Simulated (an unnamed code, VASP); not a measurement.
**InGaSeS4 in VASP and in the unnamed code**

```xyz
7
Lattice="6.0468 0.0000 0.0000 0.0000 4.6248 0.0000 0.0000 0.0000 6.2804" Properties=species:S:1:pos:R:3 pbc="T T T"
In    0.0000    0.0000    0.0000
Ga    3.0234    2.3124    0.0000
Se    0.0000    2.3124    3.1402
S     4.3908    1.1858    1.4938
S     1.6560    3.4390    1.4938
S     1.6560    1.1858    4.7866
S     4.3908    3.4390    4.7866
```

Alike in both runs: functional PBE; k mesh 6 × 6 × 6; occupations gaussian, width 0.1 eV; no spin polarisation.

The unnamed code relaxed the structure, and its values are those at the end. VASP's run is a single point on that final structure, the one shown.

|  | VASP | unnamed code |
| --- | --- | --- |
| version | VASP 6.6.1 | unnamed code |
| potentials or method | VASP PAW PBE potentials, release 64 (In_d, Ga_d, Se, S) | scalar-relativistic, plane waves, PAW |
| plane-wave cutoff (eV) | 500 | 420 |
| valence electrons in the cell | 56 | 66 |

VASP gave:

| Quantity | Value |
| --- | --- |
| gap on the k mesh at the Fermi level (eV) | none |
| pressure (GPa) | -0.1 |

**Question.** Which values does the unnamed code return?

**Answer.** gap on the k mesh at the Fermi level (eV): none; pressure (GPa): 0.0.

A gap of «none» marks a metal or a gap that the smearing closes. VASP's potentials hold 56 valence electrons a cell and the unnamed code's 66, so a difference there can come from the potentials and not from the codes.

Time and hardware:

- unnamed code: 16 min of wall time on 1 thread of an Arm Neoverse V1, started by `dft run input.yaml --threads 1 --pin off --max-ram 2560MiB --backend cpu --events-out ev --progress --plain --runs-dir out`.

Each time is that of a single run on a host shared with other jobs, which can slow it. The unnamed code's time covers its whole relaxation, of 14 steps. The unnamed code was a development build.
